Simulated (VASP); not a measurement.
Crystal: PtS2.

```
Pt S
1.0
     3.54320    0.00000    0.00000
    -1.77160    3.06850    0.00000
     0.00000    0.00000    5.03880
Pt S
1 2
Cartesian
  0.0000 0.0000 0.0000
  0.0000 2.0457 1.1438
  1.7716 1.0228 3.8950
```

```yaml
Program: VASP 6.6.1
Task: relaxation of cell and atoms
Functional: LDA
Potentials_or_basis: VASP PAW LDA potentials, release 64 (Pt, S)
Cutoff: 600 eV
k_mesh: 10 × 10 × 6
Occupations: gaussian, width 0.025 eV
Spin: no spin polarisation
```

At the start: pressure 3.6 GPa; volume 18.26 Å³/atom.

Task: How do energy, volume and symmetry change on relaxing?

Result: Over 35 steps the energy falls by 30.4 meV/atom and the volume is 16.64 Å³/atom (-8.9 %); space group P-3m1 (No. 164, to 0.1 Å) before and after.

The path:
```tsv
step	energy change (eV)	largest force (eV/Å)	pressure (GPa)	volume (Å³)
1	0.0000	0.8054	3.59	54.78
2	0.0383	0.4684	-7.52	58.09
3	-0.0252	0.2794	-1.14	56.02
4	-0.0369	0.1817	-0.84	55.49
5	-0.0434	0.0327	-0.36	54.71
6	-0.0491	0.0889	0.15	54.14
7	-0.0612	0.2621	1.93	52.43
8	-0.0502	0.6222	6.65	49.02
9	-0.0624	0.4096	3.54	51.27
10	-0.0631	0.4063	3.50	51.23
11	-0.0654	0.3963	3.39	51.11
12	-0.0697	0.3768	3.26	50.87
13	-0.0769	0.3389	2.95	50.38
14	-0.0846	0.2655	2.56	49.38
15	-0.0844	0.2194	2.48	48.91
16	-0.0848	0.2382	2.52	49.09
17	-0.0878	0.1870	1.80	49.36
18	-0.0909	0.0611	0.10	50.06
19	-0.0909	0.0555	0.01	50.09
20	-0.0910	0.0511	-0.02	50.08
21	-0.0911	0.0398	0.02	50.05
22	-0.0913	0.0168	0.04	49.98
23	-0.0911	0.0294	0.06	49.84
24	-0.0913	0.0048	0.04	49.94
25	-0.0913	0.0009	-0.04	49.95
26	-0.0913	0.0025	-0.04	49.96
27	-0.0913	0.0001	-0.03	49.94
28	-0.0913	0.0035	0.00	49.93
29	-0.0913	0.0053	-0.02	49.92
30	-0.0913	0.0078	0.03	49.91
31	-0.0913	0.0066	0.04	49.91
32	-0.0913	0.0058	0.03	49.92
33	-0.0913	0.0055	0.01	49.92
34	-0.0913	0.0052	0.01	49.92
35	-0.0913	0.0009	-0.01	49.93
```

Final structure:
```xyz
3
Lattice="3.5618 0.0000 0.0000 -1.7809 3.0846 0.0000 0.0000 0.0000 4.5440" Properties=species:S:1:pos:R:3 pbc="T T T"
Pt    0.0000    0.0000    0.0000
S     0.0000    2.0564    1.1876
S     1.7809    1.0282    3.3564
```

Cost: the LDA cell relaxation behind this (3 atoms in its input) took 6.2 min of wall time on one MPI rank of Intel Xeon 6975P-C (Granite Rapids). The command was `mpirun -np 1 vasp_std > vasp.out`. The host was shared with other jobs.
